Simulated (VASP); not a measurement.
# GaH (Pm-3m) in VASP: further runs

GaH is run at these levels: PBE; tasks: single point.

All numbers are computed with VASP 6.6.1; they aren't measurements. Logs are shortened: lines on timing, memory, paths and dates and some standing lists are left out, and cuts for length are marked.

## (1) The cell of the first run

The structure is cubic, space group Pm-3m (No. 221). Conventional cell: a = 2.806 Å, b = 2.806 Å, c = 2.806 Å, α = 90.00°, β = 90.00°, γ = 90.00°. Within 3.2 Å of Ga (site symmetry m-3m) lie 8 H at 2.43 Å and 6 Ga at 2.81 Å. Within 3.2 Å of H (site symmetry m-3m) lie 8 Ga at 2.43 Å and 6 H at 2.81 Å.

The cell was generated, and may not be a known phase.

## (2) Single point, PBE

Contents of INCAR:

```
SYSTEM = GaH
PREC = Accurate ; ENCUT = 500
EDIFF = 1E-6 ; ISMEAR = 0
SIGMA = 0.15 ; LREAL = .False.
LASPH = .True. ; NELM = 120
ALGO = Normal ; ISIF = 2
LWAVE = .False. ; LCHARG = .True.
GGA = PE ; LELF = .True.
LVHAR = .True. ; NBANDS = 14
GGA_COMPAT = .False.
```

Contents of KPOINTS:

```
regular mesh
0
Gamma
  5 5 5
  0 0 0
```

Contents of POSCAR:

```
GaH
1.0
    2.8062741002      0.0000000000      0.0000000000
    0.0000000000      2.8062741002      0.0000000000
    0.0000000000      0.0000000000      2.8062741002
Ga H
1 1
Direct
    0.0000000000      0.0000000000      0.0000000000
    0.5000000000      0.5000000000      0.5000000000
```

Potentials or basis: VASP PAW PBE potentials, release 64 (Ga_d, H).

On the command line:

```console
cat potpaw_PBE.64/Ga_d/POTCAR potpaw_PBE.64/H/POTCAR > POTCAR
mpirun -np 1 vasp_std > vasp.out
```

OUTCAR:

```text
SYSTEM = GaH
   PREC = Accurate
   ENCUT = 500
   EDIFF = 1E-6
   ISMEAR = 0
   LREAL = .False.
   LASPH = .True.
   NELM = 120
   ISIF = 2
   GGA = PE

 ion  position               nearest neighbor table
   1  0.000  0.000  0.000-
   2  0.500  0.500  0.500-

  LATTYP: Found a simple cubic cell.
 ALAT       =     2.8062741002

  Lattice vectors:

 A1 = (   2.8062741002,   0.0000000000,   0.0000000000)
 A2 = (   0.0000000000,   2.8062741002,   0.0000000000)
 A3 = (   0.0000000000,   0.0000000000,   2.8062741002)

Analysis of symmetry for initial positions (statically):
=====================================================================
 Subroutine PRICEL returns:
 Original cell was already a primitive cell.

 Routine SETGRP: Setting up the symmetry group for a
 simple cubic supercell.

 Subroutine GETGRP returns: Found 48 space group operations
 (whereof 48 operations were pure point group operations)
 out of a pool of 48 trial point group operations.

The static configuration has the point symmetry O_h .

Analysis of symmetry for dynamics (positions and initial velocities):
=====================================================================
 Subroutine PRICEL returns:
 Original cell was already a primitive cell.

 Routine SETGRP: Setting up the symmetry group for a
 simple cubic supercell.

 Subroutine GETGRP returns: Found 48 space group operations
 (whereof 48 operations were pure point group operations)
 out of a pool of 48 trial point group operations.

The dynamic configuration has the point symmetry O_h .

 Subroutine INISYM returns: Found 48 space group operations
 (whereof 48 operations are pure point group operations),
 and found     1 'primitive' translations

----------------------------------------------------------------------------------------

                                     Primitive cell

  volume of cell :      22.0999

  direct lattice vectors                    reciprocal lattice vectors
     2.806274100  0.000000000  0.000000000     0.356344378  0.000000000  0.000000000
     0.000000000  2.806274100  0.000000000     0.000000000  0.356344378  0.000000000
     0.000000000  0.000000000  2.806274100     0.000000000  0.000000000  0.356344378

  length of vectors
     2.806274100  2.806274100  2.806274100     0.356344378  0.356344378  0.356344378

  position of ions in fractional coordinates (direct lattice)
     0.000000000  0.000000000  0.000000000
     0.500000000  0.500000000  0.500000000

  ion indices of the primitive-cell ions
   primitive index   ion index
                 1           1
                 2           2

----------------------------------------------------------------------------------------

 KPOINTS: regular mesh

Automatic generation of k-mesh.
 Grid dimensions read from file:
 generate k-points for:    5    5    5

 Generating k-lattice:

  Cartesian coordinates                     Fractional coordinates (reciprocal lattice)
     0.071268876  0.000000000  0.000000000     0.200000000  0.000000000  0.000000000
     0.000000000  0.071268876  0.000000000     0.000000000  0.200000000  0.000000000
     0.000000000  0.000000000  0.071268876     0.000000000  0.000000000  0.200000000

  Length of vectors
     0.071268876  0.071268876  0.071268876

  Shift w.r.t. Gamma in fractional coordinates (k-lattice)
     0.000000000  0.000000000  0.000000000

 Subroutine IBZKPT returns following result:
 ===========================================

 Found     10 irreducible k-points:

 Following reciprocal coordinates:
            Coordinates               Weight
  0.000000  0.000000  0.000000      1.000000
  0.200000  0.000000  0.000000      6.000000
  0.400000  0.000000  0.000000      6.000000
  0.200000  0.200000  0.000000     12.000000
  0.400000  0.200000  0.000000     24.000000
  0.400000  0.400000  0.000000     12.000000
  0.200000  0.200000  0.200000      8.000000
  0.400000  0.200000  0.200000     24.000000
  0.400000  0.400000  0.200000     24.000000
  0.400000  0.400000  0.400000      8.000000
   k-points           NKPTS =     10   k-points in BZ     NKDIM =     10   number of bands    NBANDS=     14
   number of dos      NEDOS =    301   number of ions     NIONS =      2
   total plane-waves  NPLWV =   8000
   dimension x,y,z NGX =    20 NGY =   20 NGZ =   20
   dimension x,y,z NGXF=    40 NGYF=   40 NGZF=   40
   ions per type =               1   1
   NGX,Y,Z   is equivalent  to a cutoff of  11.85, 11.85, 11.85 a.u.
   NGXF,Y,Z  is equivalent  to a cutoff of  23.70, 23.70, 23.70 a.u.
 SYSTEM =  GaH
   PREC   = accura    normal or accurate (medium, high low for compatibility)
   ISTART =      0    job   : 0-new  1-cont  2-samecut
   ICHARG =      2    charge: 1-file 2-atom 10-const
   ISPIN  =      1    spin polarized calculation?
   LNONCOLLINEAR =      F non collinear calculations
   LSORBIT =      F    spin-orbit coupling
   LASPH  =      T    aspherical Exc in radial PAW
   ENCUT  =  500.0 eV  36.75 Ry    6.06 a.u.   5.12  5.12  5.12*2*pi/ulx,y,z
   NELM   =    120;   NELMIN=  2; NELMDL= -5     # of ELM steps
   EDIFF  = 0.1E-05   stopping-criterion for ELM
   LREAL  =      F    real-space projection
   EDIFFG = 0.1E-04   stopping-criterion for IOM
   NSW    =      0    number of steps for IOM
   IBRION =     -1    ionic relax: 0-MD 1-quasi-New 2-CG
   NFREE  =      0    steps in history (QN), initial steepest desc. (CG)
   ISIF   =      2    stress and relaxation
   ISYM   =      2    0-nonsym 1-usesym 2-fastsym
   POTIM  = 0.5000    time-step for ionic-motion
   TEBEG  =    0.0;   TEEND  =   0.0 temperature during run
   PSTRESS=    0.0 pullay stress
   NELECT =      14.0000    total number of electrons
   NUPDOWN=      -1.0000    fix difference up-down
   EMIN   =  10.00;   EMAX   =-10.00  energy-range for DOS
   EFERMI =   0.00;   METHOD = LEGACY
   ISMEAR =     0;   SIGMA  =   0.15  broadening in eV -4-tet -1-fermi 0-gaus
   EFERMI_NEDOS =   21; number of points for ismear=-14 and -15
   IALGO  =     38    algorithm
   IMIX   =      4    mixing-type and parameters
     AMIX     =   0.40;   BMIX     =  1.00
     AMIX_MAG =   1.60;   BMIX_MAG =  1.00
  volume/ion in A,a.u.               =      11.05        74.57
  Fermi-wavevector in a.u.,A,eV,Ry     =   1.406007  2.656968 26.896747  1.976855
  Thomas-Fermi vector in A             =   2.528411
   LORBIT       =      0    0 simple, 1 ext, 2 COOP (PROOUT), +10 PAW based schemes
   GGA     = PE    functional components
   LHFCALC =     F    Hartree Fock is set to
   AEXX    =    0.0000 exact exchange contribution
   IVDW    =     0    specifies the selected vdW correction
   LEPSILON=     F    determine dielectric tensor
   LRPA    =     F    only Hartree local field effects (RPA)
 non-spin polarized calculation
 Gauss-broadening in eV      SIGMA  =   0.15
  energy-cutoff  :      500.00
  volume of cell :       22.10
 maximum number of plane-waves:       587
   NGX = 11   NGY = 11   NGZ = 11

 number of electron      13.9999963 magnetization

 Free energy of the ion-electron system (eV)
  ---------------------------------------------------
  ext. energy  EPLUGINS =         0.00000000
  ---------------------------------------------------
  free energy    TOTEN  =        -5.14708721 eV

  energy without entropy =       -5.13163260  energy(sigma->0) =       -5.13935990

 E-fermi :   4.8263     XC(G=0): -10.9927

 val. band max:        4.7924781723   @ k =   0.4000   0.4000   0.2000
 cond. band min:       5.2230801055   @ k =   0.2000   0.2000   0.0000
 fundamental gap:      0.4306019333
 Fermi energy:         4.8262628509

 k-point     1 :       0.0000    0.0000    0.0000
  band No.  band energies     occupation
      1     -10.2073      2.00000
      2     -10.2073      2.00000
      3      -9.7943      2.00000
      4      -9.7943      2.00000
      5      -9.7943      2.00000
      6      -6.7013      2.00000
      7       8.5586      0.00000
      8      12.2655      0.00000
      9      12.2655      0.00000
     10      12.2655      0.00000
     11      15.5691      0.00000
     12      15.5691      0.00000
     13      30.9234      0.00000
     14      30.9234      0.00000

 k-point     2 :       0.2000    0.0000    0.0000
  band No.  band energies     occupation
      1     -10.1964      2.00000
      2     -10.1113      2.00000
      3      -9.8348      2.00000
      4      -9.8348      2.00000
      5      -9.7908      2.00000
      6      -5.9291      2.00000
      7       5.2772      0.00002
      8      11.0895      0.00000
      9      13.0590      0.00000
     10      13.0590      0.00000
     11      16.2328      0.00000
     12      21.2499      0.00000
     13      25.7492      0.00000
     14      25.7492      0.00000

 k-point     3 :       0.4000    0.0000    0.0000
  band No.  band energies     occupation
      1     -10.1786      2.00000
      2      -9.9664      2.00000
      3      -9.8995      2.00000
      4      -9.8995      2.00000
      5      -9.7851      2.00000
      6      -3.5907      2.00000
      7       0.2678      2.00000
      8      11.5493      0.00000
      9      15.1108      0.00000
     10      15.1108      0.00000
     11      18.2079      0.00000
     12      20.8090      0.00000
     13      20.8090      0.00000
     14      21.8624      0.00000
[... 86 lines left out ...]
 k-point     9 :       0.4000    0.4000    0.2000
  band No.  band energies     occupation
      1     -10.0830      2.00000
      2      -9.9517      2.00000
      3      -9.9446      2.00000
      4      -9.9343      2.00000
      5      -9.7374      2.00000
      6       0.2084      2.00000
      7       3.2256      2.00000
      8       4.7925      1.24991
      9       7.4931      0.00000
     10      12.7560      0.00000
     11      15.5738      0.00000
     12      17.3967      0.00000
     13      20.1932      0.00000
     14      27.7503      0.00000

 k-point    10 :       0.4000    0.4000    0.4000
  band No.  band energies     occupation
      1     -10.0563      2.00000
      2     -10.0404      2.00000
      3     -10.0404      2.00000
      4      -9.7316      2.00000
      5      -9.7316      2.00000
      6       2.2620      2.00000
      7       4.3935      1.99995
      8       6.7636      0.00000
      9       6.7636      0.00000
     10       9.5950      0.00000
     11      12.5606      0.00000
     12      12.5606      0.00000
     13      15.2239      0.00000
     14      34.0146      0.00000

------------------------ aborting loop because EDIFF is reached ----------------------------------------

  FORCE on cell =-STRESS in cart. coord.  units (eV):
  Direction    XX          YY          ZZ          XY          YZ          ZX
  --------------------------------------------------------------------------------------
  -------------------------------------------------------------------------------------
  Total       -0.0766696     -0.0766696     -0.0766696     -0.0000000      0.0000000      0.0000000
  in kB       -5.5583163     -5.5583163     -5.5583163     -0.0000000      0.0000000      0.0000000
  external PRESSURE =      -5.5583163 kB  Pullay stress =       0.0000000 kB

 VOLUME and BASIS-vectors are now :
 -----------------------------------------------------------------------------
  energy-cutoff  :      500.00
  volume of cell :       22.10
      direct lattice vectors                 reciprocal lattice vectors
     2.806274100  0.000000000  0.000000000     0.356344378  0.000000000  0.000000000
     0.000000000  2.806274100  0.000000000     0.000000000  0.356344378  0.000000000
     0.000000000  0.000000000  2.806274100     0.000000000  0.000000000  0.356344378

 POSITION                                       TOTAL-FORCE (eV/Angst)
 -----------------------------------------------------------------------------------
      0.00000      0.00000      0.00000         0.000000      0.000000      0.000000
      1.40314      1.40314      1.40314         0.000000      0.000000      0.000000
 -----------------------------------------------------------------------------------
    total drift:                               -0.000000      0.000000     -0.000000

  FREE ENERGIE OF THE ION-ELECTRON SYSTEM (eV)
  ---------------------------------------------------
  free  energy   TOTEN  =        -5.1470872051 eV

  energy  without entropy=       -5.1316325976  energy(sigma->0) =       -5.13935990
```

Wall time 2.9 s (1 thread of AMD EPYC 7R13 (Zen 3), shared host); peak memory 0.09 GiB.

Results:

- Free energy: -5.1471 eV
- Pressure: -0.6 GPa
- Band gap on the k mesh: zero (bands 7 and 8 overlap by 4.54 eV)

Caveat: the k points lie up to 0.45 Å⁻¹ apart, too coarse for converged energies and pressures of a metal.

## (3) Single point, PBE

This run uses another cell than the first one, of 12.42 Å³/atom.

Contents of INCAR:

```
ALGO = Normal
EDIFF = 1E-6
ENCUT = 500
GGA = PE
GGA_COMPAT = False
ISIF = 2
ISMEAR = 0
LASPH = True
LCHARG = False
LREAL = False
LWAVE = False
NBANDS = 14
NELM = 120
PREC = Accurate
SIGMA = 0.15
```

Contents of KPOINTS:

```
k-points
0
Gamma
  4 4 4
```

Contents of POSCAR:

```
GaH
1.0
    2.9177459536      0.0000000000      0.0000000000
    0.0000000000      2.9177459536      0.0000000000
    0.0000000000      0.0000000000      2.9177459536
Ga H
1 1
Direct
    0.5000000000      0.5000000000      0.5000000000
    0.0000000000      0.0000000000      0.0000000000
```

Potentials or basis: VASP PAW PBE potentials, release 64 (Ga_d, H).

On the command line:

```console
cat potpaw_PBE.64/Ga_d/POTCAR potpaw_PBE.64/H/POTCAR > POTCAR
mpirun -np 1 vasp_std > vasp.out
```

OUTCAR:

```text
EDIFF = 1E-6
   ENCUT = 500
   GGA = PE
   ISIF = 2
   ISMEAR = 0
   LASPH = True
   LREAL = False
   NELM = 120
   PREC = Accurate

 ion  position               nearest neighbor table
   1  0.500  0.500  0.500-
   2  0.000  0.000  0.000-

  LATTYP: Found a simple cubic cell.
 ALAT       =     2.9177459536

  Lattice vectors:

 A1 = (   2.9177459536,   0.0000000000,   0.0000000000)
 A2 = (   0.0000000000,   2.9177459536,   0.0000000000)
 A3 = (   0.0000000000,   0.0000000000,   2.9177459536)

Analysis of symmetry for initial positions (statically):
=====================================================================
 Subroutine PRICEL returns:
 Original cell was already a primitive cell.

 Routine SETGRP: Setting up the symmetry group for a
 simple cubic supercell.

 Subroutine GETGRP returns: Found 48 space group operations
 (whereof 48 operations were pure point group operations)
 out of a pool of 48 trial point group operations.

[... 157 lines left out ...]
      1     -11.1181      2.00000
      2     -11.1181      2.00000
      3     -10.8070      2.00000
      4     -10.8070      2.00000
      5     -10.8070      2.00000
      6      -6.7161      2.00000
      7       7.1268      0.00000
      8      10.7359      0.00000
      9      10.7359      0.00000
     10      10.7359      0.00000
     11      14.0665      0.00000
     12      14.0665      0.00000
     13      27.8986      0.00000
     14      27.8986      0.00000
[... 139 lines left out ...]
      1     -11.0069      2.00000
      2     -11.0069      2.00000
      3     -11.0069      2.00000
      4     -10.7206      2.00000
      5     -10.7206      2.00000
      6       3.3335      1.99927
      7       5.1719      0.00000
      8       5.8073      0.00000
      9       5.8073      0.00000
     10       5.8073      0.00000
     11      10.1892      0.00000
     12      10.1892      0.00000
     13      10.1892      0.00000
     14      33.6653      0.00000

------------------------ aborting loop because EDIFF is reached ----------------------------------------

  FORCE on cell =-STRESS in cart. coord.  units (eV):
  Direction    XX          YY          ZZ          XY          YZ          ZX
  --------------------------------------------------------------------------------------
  -------------------------------------------------------------------------------------
  Total        0.0840051      0.0840051      0.0840051      0.0000000      0.0000000     -0.0000000
  in kB        5.4184313      5.4184313      5.4184313      0.0000000      0.0000000     -0.0000000
  external PRESSURE =       5.4184313 kB  Pullay stress =       0.0000000 kB

 VOLUME and BASIS-vectors are now :
 -----------------------------------------------------------------------------
  energy-cutoff  :      500.00
  volume of cell :       24.84
      direct lattice vectors                 reciprocal lattice vectors
     2.917745954  0.000000000  0.000000000     0.342730319  0.000000000  0.000000000
     0.000000000  2.917745954  0.000000000     0.000000000  0.342730319  0.000000000
     0.000000000  0.000000000  2.917745954     0.000000000  0.000000000  0.342730319

 POSITION                                       TOTAL-FORCE (eV/Angst)
 -----------------------------------------------------------------------------------
      1.45887      1.45887      1.45887         0.000000      0.000000      0.000000
      0.00000      0.00000      0.00000         0.000000      0.000000      0.000000
 -----------------------------------------------------------------------------------
    total drift:                                0.000000     -0.000000     -0.000000

  FREE ENERGIE OF THE ION-ELECTRON SYSTEM (eV)
  ---------------------------------------------------
  free  energy   TOTEN  =        -4.9758908897 eV

  energy  without entropy=       -4.9643078372  energy(sigma->0) =       -4.97009936
```

stdout:

```text
POSCAR found type information on POSCAR GaH
 POSCAR found :  2 types and       2 ions
 scaLAPACK will be used
 LDA part: xc-table for (Slater+PW92), standard interpolation
 POSCAR, INCAR and KPOINTS ok, starting setup
 FFT: planning ... GRIDC
 FFT: planning ... GRID_SOFT
 FFT: planning ... GRID
 WAVECAR not read
 entering main loop
```

Run time: 3.4 s. Hardware: 1 thread of AMD EPYC 7R13 (Zen 3), shared host; peak memory 0.1 GiB.

What came out:

| Property | Result |
| --- | --- |
| Free energy | -4.9759 eV |
| Pressure | 0.5 GPa |
| Band gap on the k mesh | zero (bands 7 and 8 overlap by 4.25 eV) |

Caveat: the k points lie up to 0.54 Å⁻¹ apart, too coarse for converged energies and pressures of a metal.

The gap in the log of VASP goes by the Fermi energy; the results here count the filled bands.